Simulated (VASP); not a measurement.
# InSe (R3m) in VASP: settings compared

InSe is run at these levels: SVWN5, PBE; tasks: single point.

Program: VASP 6.6.1. These are calculated values, not measurements. Logs are shortened: lines on timing, memory, paths and dates and some standing lists are left out, and cuts for length are marked.

## 1. The cell of the first run

The structure is trigonal, space group R3m (No. 160). Conventional cell: a = 4.078 Å, b = 4.078 Å, c = 25.817 Å, α = 90.00°, β = 90.00°, γ = 120.00°. In (site symmetry 3m) has 3 Se at 2.69 Å and 1 In at 2.88 Å within 3.5 Å. Within 3.5 Å of In (site symmetry 3m) lie 3 Se at 2.69 Å and 1 In at 2.88 Å. Within 3.5 Å of Se (site symmetry 3m) lie 3 In at 2.69 Å. Se (site symmetry 3m) has 3 In at 2.69 Å within 3.5 Å.

## 2. Single point, SVWN5

File INCAR:

```
SYSTEM = InSe
PREC     = Accurate       ! precision mode
ENCUT    = 520            ! plane-wave cutoff, eV
EDIFF    = 1E-6           ! SCF threshold, eV
ISMEAR   = -1             ! smearing method
SIGMA    = 0.05           ! smearing width, eV
LREAL    = .False.        ! projectors in reciprocal space
LASPH    = .True.         ! aspherical terms in the spheres
NELM     = 100            ! most SCF steps
ALGO     = Normal         ! electronic algorithm
ISIF     = 2              ! what is computed and relaxed
LWAVE    = .False.        ! write WAVECAR
LCHARG   = .False.        ! write CHGCAR
GGA      = VW             ! functional
NBANDS   = 27             ! bands
```

File KPOINTS:

```
regular mesh
0
Gamma
  8 8 8
  0 0 0
```

File POSCAR:

```
InSe
1.0
    2.0392256448      1.1773474750      8.6055322212
   -2.0392256448      1.1773474750      8.6055322212
    0.0000000000     -2.3546949500      8.6055322212
In Se
2 2
Direct
    0.8886000000      0.8886000000      0.8886000000
    0.0000000000      0.0000000000      0.0000000000
    0.1719000000      0.1719000000      0.1719000000
    0.3835000000      0.3835000000      0.3835000000
```

Potentials or basis: VASP PAW PBE potentials, release 64 (In_d, Se).

Run with:

```bash
$ cat potpaw_PBE.64/In_d/POTCAR potpaw_PBE.64/Se/POTCAR > POTCAR
$ mpirun -np 1 vasp_std > vasp.out
```

OUTCAR:

```text
SYSTEM = InSe
   PREC = Accurate
   ENCUT = 520
   EDIFF = 1E-6
   ISMEAR = -1
   LREAL = .False.
   LASPH = .True.
   NELM = 100
   ISIF = 2
   GGA = VW

 ion  position               nearest neighbor table
   1  0.889  0.889  0.889-   3 2.69   3 2.69   3 2.69   2 2.88
   2  0.000  0.000  0.000-   4 2.69   4 2.69   4 2.69   1 2.88
   3  0.172  0.172  0.172-   1 2.69   1 2.69   1 2.69
   4  0.383  0.383  0.383-   2 2.69   2 2.69   2 2.69

  LATTYP: Found a trigonal (rhomboedric) cell.
 ALAT       =     8.9218704943
 COS(alpha) =     0.8955162542

  Lattice vectors:

 A1 = (   2.0392256448,   1.1773474750,   8.6055322212)
 A2 = (  -2.0392256448,   1.1773474750,   8.6055322212)
 A3 = (   0.0000000000,  -2.3546949500,   8.6055322212)

Analysis of symmetry for initial positions (statically):
=====================================================================
 Subroutine PRICEL returns:
 Original cell was already a primitive cell.

 Routine SETGRP: Setting up the symmetry group for a
 trigonal (rhombohedral) supercell.

 Subroutine GETGRP returns: Found  6 space group operations
 (whereof  6 operations were pure point group operations)
 out of a pool of 12 trial point group operations.

The static configuration has the point symmetry C_3v.

Analysis of symmetry for dynamics (positions and initial velocities):
=====================================================================
 Subroutine PRICEL returns:
 Original cell was already a primitive cell.

 Routine SETGRP: Setting up the symmetry group for a
 trigonal (rhombohedral) supercell.

 Subroutine GETGRP returns: Found  6 space group operations
 (whereof  6 operations were pure point group operations)
 out of a pool of 12 trial point group operations.

The dynamic configuration has the point symmetry C_3v.

 Subroutine INISYM returns: Found  6 space group operations
 (whereof  6 operations are pure point group operations),
 and found     1 'primitive' translations

----------------------------------------------------------------------------------------

                                     Primitive cell

  volume of cell :     123.9650

  direct lattice vectors                    reciprocal lattice vectors
[... 87 lines left out ...]
   LSORBIT =      F    spin-orbit coupling
   LASPH  =      T    aspherical Exc in radial PAW
   ENCUT  =  520.0 eV  38.22 Ry    6.18 a.u.  16.59 16.59 16.59*2*pi/ulx,y,z
   NELM   =    100;   NELMIN=  2; NELMDL= -5     # of ELM steps
   EDIFF  = 0.1E-05   stopping-criterion for ELM
   LREAL  =      F    real-space projection
   EDIFFG = 0.1E-04   stopping-criterion for IOM
   NSW    =      0    number of steps for IOM
   IBRION =     -1    ionic relax: 0-MD 1-quasi-New 2-CG
   NFREE  =      0    steps in history (QN), initial steepest desc. (CG)
   ISIF   =      2    stress and relaxation
   ISYM   =      2    0-nonsym 1-usesym 2-fastsym
   POTIM  = 0.5000    time-step for ionic-motion
   TEBEG  =    0.0;   TEEND  =   0.0 temperature during run
   PSTRESS=    0.0 pullay stress
   NELECT =      38.0000    total number of electrons
   NUPDOWN=      -1.0000    fix difference up-down
   EMIN   =  10.00;   EMAX   =-10.00  energy-range for DOS
   EFERMI =   0.00;   METHOD = LEGACY
   ISMEAR =    -1;   SIGMA  =   0.05  broadening in eV -4-tet -1-fermi 0-gaus
   EFERMI_NEDOS =   21; number of points for ismear=-14 and -15
   IALGO  =     38    algorithm
   IMIX   =      4    mixing-type and parameters
     AMIX     =   0.40;   BMIX     =  1.00
     AMIX_MAG =   1.60;   BMIX_MAG =  1.00
  volume/ion in A,a.u.               =      30.99       209.14
  Fermi-wavevector in a.u.,A,eV,Ry     =   1.103832  2.085940 16.577957  1.218446
  Thomas-Fermi vector in A             =   2.240296
   LORBIT       =      0    0 simple, 1 ext, 2 COOP (PROOUT), +10 PAW based schemes
   GGA     = VW    functional components
   LHFCALC =     F    Hartree Fock is set to
   AEXX    =    0.0000 exact exchange contribution
   IVDW    =     0    specifies the selected vdW correction
   LEPSILON=     F    determine dielectric tensor
   LRPA    =     F    only Hartree local field effects (RPA)
 non-spin polarized calculation
  energy-cutoff  :      520.00
  volume of cell :      123.96
 maximum number of plane-waves:      3363
 NGX is ok and might be reduce to    70

 number of electron      38.0000000 magnetization

 Free energy of the ion-electron system (eV)
  ---------------------------------------------------
  ext. energy  EPLUGINS =         0.00000000
  ---------------------------------------------------
  free energy    TOTEN  =       -16.49278962 eV

  energy without entropy =      -16.49235544  energy(sigma->0) =      -16.49257253

 E-fermi :   3.2783     XC(G=0):  -8.9983

 val. band max:        3.2139419718   @ k =   0.5000   0.5000   0.5000
 cond. band min:       3.2944149275   @ k =   0.5000   0.5000   0.5000
 fundamental gap:      0.0804729557
 Fermi energy:         3.2783147685

 k-point     1 :       0.0000    0.0000    0.0000
  band No.  band energies     occupation
      1     -11.3495      2.00000
      2     -11.1998      2.00000
      3     -11.1998      2.00000
      4     -11.1362      2.00000
      5     -11.1362      2.00000
      6     -11.1182      2.00000
[... 709 lines left out ...]
     26       9.4741      0.00000
     27       9.8447      0.00000

 [... further k-points ...]

------------------------ aborting loop because EDIFF is reached ----------------------------------------

  FORCE on cell =-STRESS in cart. coord.  units (eV):
  Direction    XX          YY          ZZ          XY          YZ          ZX
  --------------------------------------------------------------------------------------
  -------------------------------------------------------------------------------------
  Total       -2.7641388     -2.7641388     -3.4593900      0.0000000      0.0000000      0.0000000
  in kB      -35.7249394    -35.7249394    -44.7106701      0.0000000      0.0000000      0.0000000
  external PRESSURE =     -38.7201830 kB  Pullay stress =       0.0000000 kB

 VOLUME and BASIS-vectors are now :
 -----------------------------------------------------------------------------
  energy-cutoff  :      520.00
  volume of cell :      123.96
      direct lattice vectors                 reciprocal lattice vectors
     2.039225645  1.177347475  8.605532221     0.245191110  0.141561154  0.038734773
    -2.039225645  1.177347475  8.605532221    -0.245191110  0.141561154  0.038734773
     0.000000000 -2.354694950  8.605532221     0.000000000 -0.283122307  0.038734773

 POSITION                                       TOTAL-FORCE (eV/Angst)
 -----------------------------------------------------------------------------------
      0.00000      0.00000     22.94063         0.000000      0.000000      0.029885
      0.00000      0.00000      0.00000         0.000000      0.000000     -0.011535
      0.00000      0.00000      4.43787         0.000000      0.000000      0.437147
      0.00000      0.00000      9.90066         0.000000     -0.000000     -0.455497
 -----------------------------------------------------------------------------------
    total drift:                                0.000000      0.000000      0.000271

  FREE ENERGIE OF THE ION-ELECTRON SYSTEM (eV)
  ---------------------------------------------------
  free  energy   TOTEN  =       -16.4927896169 eV

  energy  without entropy=      -16.4923554396  energy(sigma->0) =      -16.49257253
```

OSZICAR:

```text
N       E                     dE             d eps       ncg     rms          rms(c)
DAV:   1     0.334060533324E+03    0.33406E+03   -0.17100E+04  3510   0.152E+03
DAV:   2     0.234152314973E+02   -0.31065E+03   -0.30131E+03  3540   0.374E+02
DAV:   3    -0.152187060945E+02   -0.38634E+02   -0.37918E+02  4513   0.144E+02
DAV:   4    -0.169650929397E+02   -0.17464E+01   -0.17409E+01  4134   0.317E+01
DAV:   5    -0.170402320774E+02   -0.75139E-01   -0.75125E-01  5477   0.635E+00    0.558E+00
DAV:   6    -0.165330670980E+02    0.50716E+00   -0.10236E+00  4983   0.167E+01    0.329E+00
DAV:   7    -0.165003226588E+02    0.32744E-01   -0.31176E-01  4550   0.371E+00    0.113E+00
DAV:   8    -0.164937345952E+02    0.65881E-02   -0.23804E-02  5178   0.150E+00    0.509E-01
DAV:   9    -0.164927804131E+02    0.95418E-03   -0.48941E-03  4453   0.586E-01    0.130E-01
DAV:  10    -0.164927753284E+02    0.50848E-05   -0.39339E-04  5166   0.198E-01    0.742E-02
DAV:  11    -0.164927925547E+02   -0.17226E-04   -0.76499E-05  4835   0.702E-02    0.188E-02
DAV:  12    -0.164927890102E+02    0.35445E-05   -0.17013E-05  4852   0.396E-02    0.103E-02
DAV:  13    -0.164927896169E+02   -0.60676E-06   -0.21320E-06  3332   0.743E-03
   1 F= -.16492790E+02 E0= -.16492573E+02  d E =-.434177E-03
```

stdout:

```text
POSCAR found type information on POSCAR InSe
 POSCAR found :  2 types and       4 ions
 scaLAPACK will be used
 -----------------------------------------------------------------------------
|                                                                             |
|                                                                             |
|     You enforced a specific xc type in the INCAR file but a different       |
|     I HOPE YOU KNOW WHAT YOU ARE DOING!                                     |
|                                                                             |
 -----------------------------------------------------------------------------

 LDA part: xc-table for (Slater(with rela. corr.)+VWN5), standard interpolation
 POSCAR, INCAR and KPOINTS ok, starting setup
 FFT: planning ... GRIDC
 FFT: planning ... GRID_SOFT
 FFT: planning ... GRID
 WAVECAR not read
 entering main loop
```

It took 7.6 min on 1 thread of Intel Xeon 6975P-C (Granite Rapids), shared host; peak memory 0.59 GiB.

Results:

| Item | Value |
| --- | --- |
| Free energy | -16.4928 eV |
| Pressure | -3.9 GPa |
| Largest force | 0.455 eV/Å |
| Band gap on the k mesh | 0.08 eV |

Forces in eV/Å, atoms in the order of the input:
```
In   0.000  0.000  0.030
In   0.000  0.000 -0.012
Se   0.000  0.000  0.437
Se   0.000  0.000 -0.455
```

Caveat: the cell stands under tension; the PAW data sets were made with another functional, which shifts forces and pressure a little; spin-orbit coupling is left out, which moves the levels of the heavy elements. A k mesh can miss the band edges.

## 3. Single point, PBE

This run uses another cell than the first one, of 29.24 Å³/atom.

File INCAR:

```
ALGO = Normal ; EDIFF = 1E-7
ENCUT = 520 ; GGA = PE
ISIF = 2 ; ISMEAR = 0
LASPH = T ; LCHARG = T
LELF = T ; LREAL = F
LVHAR = T ; LWAVE = F
NBANDS = 27 ; NELM = 80
PREC = Accurate ; SIGMA = 0.016
```

File KPOINTS:

```
k-points
0
Gamma
  8 8 8
```

File POSCAR:

```
InSe
1.0
    2.0000000000      1.1547005384      8.4400000000
   -2.0000000000      1.1547005384      8.4400000000
    0.0000000000     -2.3094010768      8.4400000000
In Se
2 2
Direct
    0.8886000000      0.8886000000      0.8886000000
    0.0000000000      0.0000000000      0.0000000000
    0.1719000000      0.1719000000      0.1719000000
    0.3835000000      0.3835000000      0.3835000000
```

Potentials or basis: VASP PAW PBE potentials, release 64 (In_d, Se).

Run with:

```bash
$ cat potpaw_PBE.64/In_d/POTCAR potpaw_PBE.64/Se/POTCAR > POTCAR
$ mpirun -np 1 vasp_std > vasp.out
```

Run time: 10 min. Hardware: 1 thread of Intel Xeon 6975P-C (Granite Rapids), shared host; peak memory 0.73 GiB.

The run converged. Its results:

```
Free energy            : -14.1371 eV
Pressure               : 2.8 GPa
Largest force          : 0.381 eV/Å
Band gap on the k mesh : 0.43 eV
```

Forces in eV/Å, atoms in the order of the input:
```
In   0.000  0.000  0.381
In   0.000  0.000 -0.365
Se   0.000  0.000 -0.274
Se   0.000  0.000  0.258
```

Stress tensor (GPa, compression positive):
```
3.19 0.00 0.00
0.00 3.19 0.00
0.00 0.00 1.99
```

Levels at points of the mesh, in eV from the valence-band top:
```tsv
k point	band 16	band 17	band 18	band 19	band 20	band 21	band 22	band 23
(0.00, 0.00, 0.00)	-1.31	-1.31	-1.22	-1.22	1.68	2.10	4.40	4.40
(0.50, 0.00, 0.00)	-2.38	-2.34	-2.24	-1.67	1.21	1.96	3.64	3.98
(0.50, 0.50, 0.00)	-2.66	-2.50	-2.06	-1.50	1.18	1.97	3.29	3.61
(0.50, 0.50, 0.50)	-1.38	-1.14	-1.14	0.00	0.43	2.15	4.31	4.31
```

Caveat: spin-orbit coupling is left out, which moves the levels of the heavy elements. As with any semilocal functional, this PBE gap is likely too small.

## 4. Single point, PBE

This run uses another cell than the first one, of 29.24 Å³/atom.

File INCAR:

```
PREC = Accurate
ENCUT = 520
EDIFF = 1E-6
ISMEAR = 0
SIGMA = 0.017
LREAL = F
LASPH = T
NELM = 60
ALGO = Normal
ISIF = 2
LWAVE = F
LCHARG = F
GGA = PE
NBANDS = 27
```

File KPOINTS:

```
regular mesh
0
Gamma
  8 8 8
```

POSCAR is that of step 3.

Run with:

```bash
$ cat potpaw_PBE.64/In_d/POTCAR potpaw_PBE.64/Se/POTCAR > POTCAR
$ mpirun -np 1 vasp_std > vasp.out
```

It took 8.9 min on 1 thread of Intel Xeon 6975P-C (Granite Rapids), shared host; peak memory 0.74 GiB.

The run converged. Its results:

```
Free energy            : -14.1371 eV
Pressure               : 2.8 GPa
Largest force          : 0.381 eV/Å
Band gap on the k mesh : 0.43 eV
```

Forces on the atoms (eV/Å):
```
In   0.000  0.000  0.381
In   0.000  0.000 -0.365
Se   0.000  0.000 -0.274
Se   0.000  0.000  0.258
```

Stress tensor (GPa, compression positive):
```
3.19 0.00 0.00
0.00 3.19 0.00
0.00 0.00 1.98
```

Levels at points of the mesh, in eV from the valence-band top:
```csv
k point,band 17,band 18,band 19,band 20,band 21,band 22
"(0.00, 0.00, 0.00)",-1.31,-1.22,-1.22,1.68,2.10,4.40
"(0.50, 0.00, 0.00)",-2.34,-2.24,-1.67,1.21,1.96,3.64
"(0.50, 0.50, 0.00)",-2.50,-2.06,-1.50,1.18,1.97,3.29
"(0.50, 0.50, 0.50)",-1.14,-1.14,0.00,0.43,2.15,4.31
```

Caveat: spin-orbit coupling is left out, which moves the levels of the heavy elements.

## 5. Single point, PBE

This run uses another cell than the first one, of 29.24 Å³/atom.

File INCAR:

```
SYSTEM = InSe
PREC = Accurate ; ENCUT = 520
EDIFF = 1E-6 ; ISMEAR = 0
SIGMA = 0.018000000000000002 ; LREAL = .FALSE.
LASPH = .TRUE. ; NELM = 60
ALGO = Normal ; ISIF = 2
LWAVE = .FALSE. ; LCHARG = .TRUE.
GGA = PE ; LELF = .TRUE.
LVHAR = .TRUE. ; NBANDS = 27
```

File KPOINTS:

```
regular mesh
0
G
  8 8 8
  0 0 0
```

POSCAR is that of step 4.

Run with:

```bash
$ cat potpaw_PBE.64/In_d/POTCAR potpaw_PBE.64/Se/POTCAR > POTCAR
$ mpirun -np 1 vasp_std > vasp.out
```

It took 8.7 min on 1 thread of Intel Xeon 6975P-C (Granite Rapids), shared host; peak memory 0.74 GiB.

The run converged. Its results:

```yaml
Free_energy: -14.1371 eV
Pressure: 2.8 GPa
Largest_force: 0.381 eV/Å
Band_gap_on_the_k_mesh: 0.43 eV
```

Forces in eV/Å, atoms in the order of the input:
```
In   0.000  0.000  0.381
In   0.000  0.000 -0.365
Se   0.000  0.000 -0.274
Se   0.000  0.000  0.258
```

Stress tensor (GPa, compression positive):
```
3.19 0.00 0.00
0.00 3.19 0.00
0.00 0.00 1.98
```

Levels at points of the mesh, in eV from the valence-band top:
| k point | band 15 | band 16 | band 17 | band 18 | band 19 | band 20 | band 21 | band 22 | band 23 | band 24 |
| --- | --- | --- | --- | --- | --- | --- | --- | --- | --- | --- |
| (0.00, 0.00, 0.00) | -1.51 | -1.31 | -1.31 | -1.22 | -1.22 | 1.68 | 2.10 | 4.40 | 4.40 | 5.18 |
| (0.50, 0.00, 0.00) | -3.46 | -2.38 | -2.34 | -2.24 | -1.67 | 1.21 | 1.96 | 3.64 | 3.98 | 4.81 |
| (0.50, 0.50, 0.00) | -3.22 | -2.66 | -2.50 | -2.06 | -1.50 | 1.18 | 1.97 | 3.29 | 3.61 | 4.41 |
| (0.50, 0.50, 0.50) | -1.38 | -1.38 | -1.14 | -1.14 | 0.00 | 0.43 | 2.15 | 4.31 | 4.31 | 5.61 |

Caveat: spin-orbit coupling is left out, which moves the levels of the heavy elements. A hybrid or GW would open this gap; PBE tends to underestimate it.

## 6. Summary

```csv
level,cell,smearing,gap on the mesh (eV),pressure (GPa),largest force (eV/Å)
SVWN5,"a = 8.922 Å, angles 26.4°, 4 atoms",fermi-dirac 0.05 eV,0.08,-3.9,0.46
PBE,"a = 8.750 Å, angles 26.4°, 4 atoms",gaussian 0.016 eV,0.43,2.8,0.38
PBE,"a = 8.750 Å, angles 26.4°, 4 atoms",gaussian 0.017 eV,0.43,2.8,0.38
PBE,"a = 8.750 Å, angles 26.4°, 4 atoms",gaussian 0.018 eV,0.43,2.8,0.38
```

Alike in all rows: task single point; potentials or basis VASP PAW PBE potentials, release 64 (In_d, Se); no spin polarisation; k mesh 8 × 8 × 8; cutoff (eV) 520.

Caveats: spin-orbit coupling is left out, which moves the levels of the heavy elements; the cell stands under tension (at least some runs); the PAW data sets were made with another functional, which shifts forces and pressure a little (at least some runs).

Absolute energies hang on the potentials; compare differences alone.
